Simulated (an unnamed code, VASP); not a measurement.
# One calculation of GaP, two programs

```xyz
2
Lattice="0.0000 2.7252 2.7252 2.7252 0.0000 2.7252 2.7252 2.7252 0.0000" Properties=species:S:1:pos:R:3 pbc="T T T"
Ga    0.0000    0.1000    0.0000
P     1.3626    1.3626    1.3626
```

Alike in both runs: task single point; functional PBE; k mesh 6 × 6 × 6; no spin polarisation.

```csv
,VASP,unnamed code
version,VASP 6.6.1,unnamed code
potentials or method,"VASP PAW PBE potentials, release 64 (Ga_d, P), cutoff 500 eV","plane waves, PAW"
occupations,"gaussian, width 0.01 eV",fixed
valence electrons in the cell,18,18
```

The unnamed code gave:

- rms of the force components (eV/Å): 0.579

**Question.** Estimate VASP's values.

**Answer.** rms of the force components (eV/Å): 0.575.

Atom by atom the forces differ by 0.004 eV/Å (rms over components).
